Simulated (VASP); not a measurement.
**Co: single point with PBEsol**

Crystal: Co.

```
Co
1.0
    -1.34480    1.34480    1.34480
     1.34480   -1.34480    1.34480
     1.34480    1.34480   -1.34480
Co
1
Direct
  0.00000 0.00000 0.00000
```

This cell differs from its parent crystal: volume scaled by 0.96.

```json
{
  "Program": "VASP 6.6.1",
  "Task": "single point",
  "Functional": "PBEsol",
  "Potentials or basis": "VASP PAW PBE potentials, release 64 (Co)",
  "Cutoff": "520 eV",
  "k mesh": "26 × 26 × 26",
  "Occupations": "fermi-dirac, width 0.1 eV",
  "Spin": "no spin polarisation",
  "Dipole correction": "no",
  "Further INCAR settings": "ALGO = Normal; EDIFF = 1e-06; NBANDS = 10"
}
```

```json
{
 "Pressure": "10.8 GPa"
}
```

Levels at points of the mesh, in eV from the Fermi level:
| k point | band 1 | band 2 | band 3 | band 4 | band 5 | band 6 | band 7 | band 8 | band 9 | band 10 |
| --- | --- | --- | --- | --- | --- | --- | --- | --- | --- | --- |
| (0.00, 0.00, 0.00) | -9.51 | -2.07 | -2.07 | -2.07 | -0.32 | -0.32 | 26.83 | 26.83 | 26.83 | 33.13 |
| (0.50, 0.00, 0.00) | -5.18 | -3.35 | -0.35 | -0.08 | 0.31 | 1.01 | 8.45 | 19.83 | 22.31 | 25.88 |
| (0.50, 0.50, 0.50) | -4.87 | -4.87 | 0.70 | 0.70 | 0.70 | 10.81 | 10.81 | 10.81 | 17.36 | 17.36 |

Run time: 46 s on 1 thread of AMD EPYC 7R43 64-Core Processor (Zen 3) (shared host), peak memory 0.12 GiB.

Caveat: the PAW data sets were made with another functional, which shifts forces and pressure a little; the run has no spin polarisation. Spin polarisation is off, so any magnetic state and its effect on volume and gap are missing.
